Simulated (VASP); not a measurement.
# ZnSeS (P1) in VASP: further runs, part 2 of 2

VASP 6.6.1. The steps go on from the part before.

## Step 3: Single point, PBE

This run uses another cell than the first one, of 25.49 Å³/atom.

Contents of INCAR:

```
PREC = Accurate ; ENCUT = 520
EDIFF = 1E-6 ; ISMEAR = 0
SIGMA = 0.1 ; LREAL = F
LASPH = T ; NELM = 80
ALGO = Normal ; ISIF = 2
LWAVE = F ; LCHARG = F
GGA = PE ; NBANDS = 33
```

Contents of KPOINTS:

```
regular mesh
0
Gamma
  4 4 2
```

Contents of POSCAR:

```
ZnSeS
1.0
    4.0096368789      0.1021411647      0.0551122867
    2.0305531864      5.0352449353      0.2374723877
    0.7406128452      2.1432623424      7.7535522712
Zn Se S
2 2 2
Direct
    0.5132836870      0.9757958768      0.9570036173
    0.6151388070      0.4214192620      0.4392459587
    0.5017430496      0.4887091345      0.1355814357
    0.4397941537      0.0294637869      0.6490218663
    0.9032593311      0.0930970531      0.0784107000
    0.0267809715      0.4915148868      0.5740697553
```

Potentials or basis: VASP PAW PBE potentials, release 64 (Zn, Se, S).

Run with:

```console
$ cat potpaw_PBE.64/Zn/POTCAR potpaw_PBE.64/Se/POTCAR potpaw_PBE.64/S/POTCAR > POTCAR
$ mpirun -np 1 vasp_std > vasp.out
```

OUTCAR:

```text
PREC = Accurate
   ENCUT = 520
   EDIFF = 1E-6
   ISMEAR = 0
   LREAL = F
   LASPH = T
   NELM = 80
   ISIF = 2
   GGA = PE

 ion  position               nearest neighbor table
   1  0.513  0.976  0.957-   5 2.31   5 2.45   4 2.45   3 2.59
   2  0.615  0.421  0.439-   6 2.29   6 2.42   3 2.43   4 2.55
   3  0.502  0.489  0.136-   5 2.27   2 2.43   1 2.59
   4  0.440  0.029  0.649-   6 2.31   1 2.45   2 2.55
   5  0.903  0.093  0.078-   3 2.27   1 2.31   1 2.45
   6  0.027  0.492  0.574-   2 2.29   4 2.31   2 2.42

  LATTYP: Found a triclinic cell.
 ALAT       =    16.0944501371
 B/A-ratio  =     0.4781399138
 C/A-ratio  =     1.2348920187
 COS(alpha) =     0.0163024198
 COS(beta)  =     0.5791321687
 COS(gamma) =     0.8221951186

  Lattice vectors:

 A1 = (   7.2271914187, -11.9073287189,  -8.0631601865)
 A2 = (   5.9887205714,  -4.8309626059,  -0.1272478143)
 A3 = (  -7.5214157557,  -9.4239107848, -15.7996892168)

Analysis of symmetry for initial positions (statically):
=====================================================================
 Subroutine PRICEL returns:
 Original cell was already a primitive cell.

 Routine SETGRP: Setting up the symmetry group for a
 triclinic supercell.

 Subroutine GETGRP returns: Found  1 space group operations
 (whereof  1 operations were pure point group operations)
 out of a pool of  2 trial point group operations.

The static configuration has the point symmetry C_1 .

Analysis of symmetry for dynamics (positions and initial velocities):
=====================================================================
 Subroutine PRICEL returns:
 Original cell was already a primitive cell.

 Routine SETGRP: Setting up the symmetry group for a
 triclinic supercell.

 Subroutine GETGRP returns: Found  1 space group operations
 (whereof  1 operations were pure point group operations)
 out of a pool of  2 trial point group operations.

The dynamic configuration has the point symmetry C_1 .

 Subroutine INISYM returns: Found  1 space group operations
 (whereof  1 operations are pure point group operations),
 and found     1 'primitive' translations

----------------------------------------------------------------------------------------

                                     Primitive cell

  volume of cell :     152.9438

  direct lattice vectors                    reciprocal lattice vectors
     4.009636879  0.102141165  0.055112287     0.251936155 -0.101789851  0.004072353
     2.030553186  5.035244935  0.237472388    -0.004405781  0.203003425 -0.055694036
     0.740612845  2.143262342  7.753552271    -0.001655825 -0.005493977  0.130649968

  length of vectors
     4.011316253  5.434448540  8.078344736     0.271752799  0.210550771  0.130775914

  position of ions in fractional coordinates (direct lattice)
     0.513283687  0.975795877  0.957003617
     0.615138807  0.421419262  0.439245959
     0.501743050  0.488709134  0.135581436
     0.439794154  0.029463787  0.649021866
     0.903259331  0.093097053  0.078410700
     0.026780972  0.491514887  0.574069755

  ion indices of the primitive-cell ions
   primitive index   ion index
                 1           1
                 2           2
[... 30 lines left out ...]

 Following reciprocal coordinates:
            Coordinates               Weight
  0.000000  0.000000  0.000000      1.000000
  0.250000  0.000000 -0.000000      2.000000
  0.500000  0.000000 -0.000000      1.000000
 -0.000000  0.250000 -0.000000      2.000000
  0.250000  0.250000 -0.000000      2.000000
  0.500000  0.250000 -0.000000      2.000000
[... 12 lines left out ...]
  0.250000  0.500000  0.500000      2.000000
  0.500000  0.500000  0.500000      1.000000
   k-points           NKPTS =     20   k-points in BZ     NKDIM =     20   number of bands    NBANDS=     33
   number of dos      NEDOS =    301   number of ions     NIONS =      6
   total plane-waves  NPLWV =  72000
   dimension x,y,z NGX =    30 NGY =   40 NGZ =   60
   dimension x,y,z NGXF=    60 NGYF=   80 NGZF=  120
   ions per type =               2   2   2
   NGX,Y,Z   is equivalent  to a cutoff of  12.43, 12.24, 12.35 a.u.
   NGXF,Y,Z  is equivalent  to a cutoff of  24.87, 24.47, 24.70 a.u.
 SYSTEM =  unknown system
   PREC   = accura    normal or accurate (medium, high low for compatibility)
   ISTART =      0    job   : 0-new  1-cont  2-samecut
   ICHARG =      2    charge: 1-file 2-atom 10-const
   ISPIN  =      1    spin polarized calculation?
   LNONCOLLINEAR =      F non collinear calculations
   LSORBIT =      F    spin-orbit coupling
   LASPH  =      T    aspherical Exc in radial PAW
   ENCUT  =  520.0 eV  38.22 Ry    6.18 a.u.   7.46 10.10 15.02*2*pi/ulx,y,z
   NELM   =     80;   NELMIN=  2; NELMDL= -5     # of ELM steps
   EDIFF  = 0.1E-05   stopping-criterion for ELM
   LREAL  =      F    real-space projection
   EDIFFG = 0.1E-04   stopping-criterion for IOM
   NSW    =      0    number of steps for IOM
   IBRION =     -1    ionic relax: 0-MD 1-quasi-New 2-CG
   NFREE  =      0    steps in history (QN), initial steepest desc. (CG)
   ISIF   =      2    stress and relaxation
   ISYM   =      2    0-nonsym 1-usesym 2-fastsym
   POTIM  = 0.5000    time-step for ionic-motion
   TEBEG  =    0.0;   TEEND  =   0.0 temperature during run
   PSTRESS=    0.0 pullay stress
   NELECT =      48.0000    total number of electrons
   NUPDOWN=      -1.0000    fix difference up-down
   EMIN   =  10.00;   EMAX   =-10.00  energy-range for DOS
   EFERMI =   0.00;   METHOD = LEGACY
   ISMEAR =     0;   SIGMA  =   0.10  broadening in eV -4-tet -1-fermi 0-gaus
   EFERMI_NEDOS =   21; number of points for ismear=-14 and -15
   IALGO  =     38    algorithm
   IMIX   =      4    mixing-type and parameters
     AMIX     =   0.40;   BMIX     =  1.00
     AMIX_MAG =   1.60;   BMIX_MAG =  1.00
  volume/ion in A,a.u.               =      25.49       172.02
  Fermi-wavevector in a.u.,A,eV,Ry     =   1.112529  2.102375 16.840210  1.237721
  Thomas-Fermi vector in A             =   2.249104
   LORBIT       =      0    0 simple, 1 ext, 2 COOP (PROOUT), +10 PAW based schemes
   GGA     = PE    functional components
   LHFCALC =     F    Hartree Fock is set to
   AEXX    =    0.0000 exact exchange contribution
   IVDW    =     0    specifies the selected vdW correction
   LEPSILON=     F    determine dielectric tensor
   LRPA    =     F    only Hartree local field effects (RPA)
 non-spin polarized calculation
 Gauss-broadening in eV      SIGMA  =   0.10
  energy-cutoff  :      520.00
  volume of cell :      152.94
 maximum number of plane-waves:      4152
 NGX is ok and might be reduce to    30
   NGX = 15   NGY = 21   NGZ = 31

 number of electron      48.0000005 magnetization

 Free energy of the ion-electron system (eV)
  ---------------------------------------------------
  ext. energy  EPLUGINS =         0.00000000
  ---------------------------------------------------
  free energy    TOTEN  =       -19.01105638 eV

  energy without entropy =      -19.01105638  energy(sigma->0) =      -19.01105638

 E-fermi :   1.6993     XC(G=0):  -8.5777

 val. band max:        1.2433879852   @ k =   0.2500   0.5000  -0.0000
 cond. band min:       2.1819721433   @ k =   0.5000   0.0000   0.5000
 fundamental gap:      0.9385841581
 Fermi energy:         1.6992935520

 k-point     1 :       0.0000    0.0000    0.0000
  band No.  band energies     occupation
      1     -13.0339      2.00000
      2     -12.6922      2.00000
      3      -9.5614      2.00000
      4      -9.3195      2.00000
      5      -5.3915      2.00000
      6      -5.3641      2.00000
[... 709 lines left out ...]
     32       8.1550      0.00000
     33       8.9624      0.00000

------------------------ aborting loop because EDIFF is reached ----------------------------------------

  FORCE on cell =-STRESS in cart. coord.  units (eV):
  Direction    XX          YY          ZZ          XY          YZ          ZX
  --------------------------------------------------------------------------------------
  -------------------------------------------------------------------------------------
  Total        0.1416979      0.0838246      0.1757003      0.0022809      0.0268637      0.0167303
  in kB        1.4843702      0.8781127      1.8405652      0.0238939      0.2814137      0.1752599
  external PRESSURE =       1.4010160 kB  Pullay stress =       0.0000000 kB

 VOLUME and BASIS-vectors are now :
 -----------------------------------------------------------------------------
  energy-cutoff  :      520.00
  volume of cell :      152.94
      direct lattice vectors                 reciprocal lattice vectors
     4.009636879  0.102141165  0.055112287     0.251936155 -0.101789851  0.004072353
     2.030553186  5.035244935  0.237472388    -0.004405781  0.203003425 -0.055694036
     0.740612845  2.143262342  7.753552271    -0.001655825 -0.005493977  0.130649968

 POSITION                                       TOTAL-FORCE (eV/Angst)
 -----------------------------------------------------------------------------------
      4.74826      7.01691      7.68019         0.002005     -0.009948     -0.008995
      3.64751      3.12620      3.53969         0.017031     -0.003112     -0.008269
      3.10457      2.80261      1.19494        -0.015807      0.004114      0.007281
      2.30392      1.58430      5.06346        -0.004135      0.009878     -0.007495
      3.86885      0.72908      0.67985         0.013992     -0.007301      0.002325
      1.53059      3.70802      4.56928        -0.013086      0.006369      0.015153
 -----------------------------------------------------------------------------------
    total drift:                               -0.001450      0.000650     -0.001287

  FREE ENERGIE OF THE ION-ELECTRON SYSTEM (eV)
  ---------------------------------------------------
  free  energy   TOTEN  =       -19.0110563772 eV

  energy  without entropy=      -19.0110563772  energy(sigma->0) =      -19.01105638
```

OSZICAR:

```text
N       E                     dE             d eps       ncg     rms          rms(c)
DAV:   1     0.344056580080E+03    0.34406E+03   -0.20702E+04  1320   0.148E+03
DAV:   2     0.212456279874E+02   -0.32281E+03   -0.30319E+03  1408   0.332E+02
DAV:   3    -0.185464685808E+02   -0.39792E+02   -0.38837E+02  1639   0.118E+02
DAV:   4    -0.198154983250E+02   -0.12690E+01   -0.12630E+01  1526   0.216E+01
DAV:   5    -0.198369563370E+02   -0.21458E-01   -0.21444E-01  1631   0.273E+00    0.116E+01
DAV:   6    -0.190653142574E+02    0.77164E+00   -0.14675E+00  1811   0.330E+01    0.796E+00
DAV:   7    -0.190189361780E+02    0.46378E-01   -0.12322E+00  1600   0.609E+00    0.253E+00
DAV:   8    -0.190116382364E+02    0.72979E-02   -0.48554E-02  1661   0.239E+00    0.905E-01
DAV:   9    -0.190107809338E+02    0.85730E-03   -0.19837E-02  1640   0.168E+00    0.281E-01
DAV:  10    -0.190107297276E+02    0.51206E-04   -0.21920E-03  1693   0.101E+00    0.103E-01
DAV:  11    -0.190109161140E+02   -0.18639E-03   -0.50560E-04  1632   0.413E-01    0.503E-02
DAV:  12    -0.190110272713E+02   -0.11116E-03   -0.16978E-04  1468   0.117E-01    0.181E-02
DAV:  13    -0.190110495422E+02   -0.22271E-04   -0.31757E-05  1576   0.595E-02    0.841E-03
DAV:  14    -0.190110556398E+02   -0.60976E-05   -0.93831E-06  1475   0.550E-02    0.353E-03
DAV:  15    -0.190110563772E+02   -0.73737E-06   -0.19507E-06  1256   0.220E-02
   1 F= -.19011056E+02 E0= -.19011056E+02  d E =-.452352E-11
```

Wall time 2.9 min (1 thread of Intel Xeon 8259CL, shared host); peak memory 0.3 GiB.

Results:

- Free energy: -19.0111 eV
- Pressure: 0.1 GPa
- Largest force: 0.021 eV/Å
- Band gap on the k mesh: 0.94 eV (least direct gap 1.09 eV)

Forces on the atoms (eV/Å):
```
Zn   0.002 -0.010 -0.009
Zn   0.017 -0.003 -0.008
Se  -0.016  0.004  0.007
Se  -0.004  0.010 -0.007
S    0.014 -0.007  0.002
S   -0.013  0.006  0.015
```

Caveat: the k points lie up to 0.43 Å⁻¹ apart.

## Step 4: Single point, PBE

This run uses another cell than the first one, of 25.49 Å³/atom.

Contents of INCAR:

```
SYSTEM = ZnSeS
PREC = Accurate
ENCUT = 520
EDIFF = 1E-6
ISMEAR = 0
SIGMA = 0.1
LREAL = .FALSE.
LASPH = .TRUE.
NELM = 80
ALGO = Normal
ISIF = 2
LWAVE = .FALSE.
LCHARG = .FALSE.
GGA = PE
NBANDS = 33
```

Contents of KPOINTS:

```
Automatic mesh
0
G
  6 4 2
  0 0 0
```

Contents of POSCAR:

```
ZnSeS
1.0
    4.0113162531      0.0000000000      0.0000000000
   -1.8501367743      4.9862344706      0.0000000000
   -0.9014048400     -2.4445022849      7.6466680045
Zn Se S
2 2 2
Direct
    0.5109204362      0.0242041232      0.9570036173
    0.9634419310      0.5785807380      0.4392459587
    0.0095478159      0.5112908655      0.1355814357
    0.5307420593      0.9705362131      0.6490218663
    0.0036436159      0.9069029469      0.0784107000
    0.4817041417      0.5084851132      0.5740697553
```

Run with:

```console
$ cat potpaw_PBE.64/Zn/POTCAR potpaw_PBE.64/Se/POTCAR potpaw_PBE.64/S/POTCAR > POTCAR
$ mpirun -np 1 vasp_std > vasp.out
```

Wall time 3.6 min (1 thread of Intel Xeon 8259CL, shared host); peak memory 0.33 GiB.

The run converged. Its results:

| Property | Result |
| --- | --- |
| Free energy | -19.0018 eV |
| Pressure | 0.2 GPa |
| Largest force | 0.033 eV/Å |
| Band gap on the k mesh | 0.89 eV (least direct gap 1.06 eV) |

Forces on the atoms (eV/Å):
```
Zn   0.001  0.013 -0.010
Zn  -0.014  0.007 -0.013
Se   0.010 -0.010  0.011
Se   0.002  0.008 -0.002
S   -0.010  0.010 -0.001
S    0.011 -0.027  0.015
```

Levels at points of the mesh, in eV from the valence-band top:
```csv
k point,band 22,band 23,band 24,band 25,band 26,band 27
"(0.00, 0.00, 0.00)",-0.64,-0.37,-0.17,2.23,2.91,3.18
"(0.50, 0.00, 0.00)",-1.07,-0.51,-0.30,3.19,3.32,3.82
"(0.00, 0.50, 0.00)",-0.78,-0.47,-0.05,1.04,1.57,3.32
"(0.50, 0.50, 0.00)",-1.61,-0.83,-0.53,0.92,1.40,3.64
"(0.00, 0.00, 0.50)",-0.66,-0.47,-0.30,2.86,2.96,3.49
"(0.50, 0.00, 0.50)",-0.66,-0.43,-0.29,2.66,3.20,3.26
"(0.00, 0.50, 0.50)",-0.62,-0.53,-0.30,1.07,1.66,3.27
"(0.50, 0.50, 0.50)",-1.59,-0.87,-0.58,0.89,1.39,3.61
```

## Step 5: The runs side by side

| cell | k mesh | gap on the mesh (eV) | pressure (GPa) | largest force (eV/Å) |
| --- | --- | --- | --- | --- |
| a = 4.048, b = 5.140, c = 7.833 Å, angles 76.6, 85.6, 68.0°, 6 atoms, atomic positions A | 4 × 4 × 2 | 0.67 | 1.1 | 0.07 |
| a = 4.011, b = 5.434, c = 8.078 Å, angles 71.2, 83.6, 66.6°, 6 atoms, atomic positions B | 4 × 4 × 2 | 0.94 | 0.1 | 0.02 |
| a = 4.011, b = 5.318, c = 8.078 Å, angles 104.2, 96.4, 110.4°, 6 atoms, atomic positions C | 6 × 4 × 2 | 0.89 | 0.2 | 0.03 |

Alike in all rows: task single point; level PBE; potentials or basis VASP PAW PBE potentials, release 64 (Zn, Se, S); no spin polarisation; cutoff (eV) 520; smearing gaussian 0.1 eV.

Caveats: some runs use coarse meshes.

Absolute energies hang on the potentials; compare differences alone.
